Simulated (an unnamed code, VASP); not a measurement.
**One calculation of As, two programs**

Contents of INCAR:

```
SYSTEM = As
PREC = Accurate
ENCUT = 520
EDIFF = 1E-6
ISMEAR = -1
SIGMA = 0.1
LREAL = .False.
LASPH = .True.
NELM = 80
ALGO = Normal
ISIF = 2
LWAVE = .False.
LCHARG = .True.
GGA = CA
LELF = .True.
LVHAR = .True.
NBANDS = 18
```

Contents of KPOINTS:

```
Automatic mesh
0
Gamma
  10 10 9
  0 0 0
```

Contents of POSCAR:

```
As
1.0
    1.9278466505     -5.5848302751      0.0000000000
    1.9278466505      5.5848302751      0.0000000000
    0.0000000000      0.0000000000      4.3866008353
As
4
Direct
    0.1126981204      0.8873018796      0.9457082203
    0.6126981204      0.3873018796      0.5542917797
    0.8873018796      0.1126981204      0.0542917797
    0.3873018796      0.6126981204      0.4457082203
```

Input for the unnamed code:

```yaml
crystal:
  lattice:
    - [1.9278466505, -5.5848302751, 0.0]
    - [1.9278466505, 5.5848302751, 0.0]
    - [0.0, 0.0, 4.3866008353]
  atoms:
    - { symbol: As, position: [0.1126981204, 0.8873018796, 0.9457082203] }
    - { symbol: As, position: [0.6126981204, 0.3873018796, 0.5542917797] }
    - { symbol: As, position: [0.8873018796, 0.1126981204, 0.0542917797] }
    - { symbol: As, position: [0.3873018796, 0.6126981204, 0.4457082203] }
hamiltonian:
  xc: lda
  pseudopotentials:
    kind: paw
    paw:
      As: "pseudopotentials/As.paw"
basis:
  ecutwfc: 420
  fft_grid_basis: typed
kpoints:
  mp_grid: { grid: [10, 10, 9], shift: [0, 0, 0] }
magnetization:
  spin_polarized: false
scf:
  occupations: { method: fermi_dirac, width: 0.1 }
  lower_state_search: "off"
output:
  stress: true
```

Alike in both runs: task single point; functional LDA; k mesh 10 × 10 × 9; occupations fermi-dirac, width 0.1 eV; no spin polarisation.

```csv
,VASP,unnamed code
version,VASP 6.6.1,unnamed code
potentials or method,"VASP PAW LDA potentials, release 64 (As)","plane waves (420 eV) with PAW, scalar-relativistic"
plane-wave cutoff (eV),520,420
valence electrons in the cell,20,60
```

```csv
,VASP,unnamed code,unnamed code less VASP
pressure (GPa),-6.8,-7.0,-0.25
"traceless stress, the component that is largest in VASP (GPa)",-0.63,-0.64,-0.003
```

The unnamed code warns that its potentials were made for another functional, while VASP's fit it. LDA's correlation is that of Perdew and Zunger in VASP and of Perdew and Wang (1992) in the unnamed code. VASP's potentials hold 20 valence electrons a cell and the unnamed code's 60, so a difference there can come from the potentials and not from the codes.
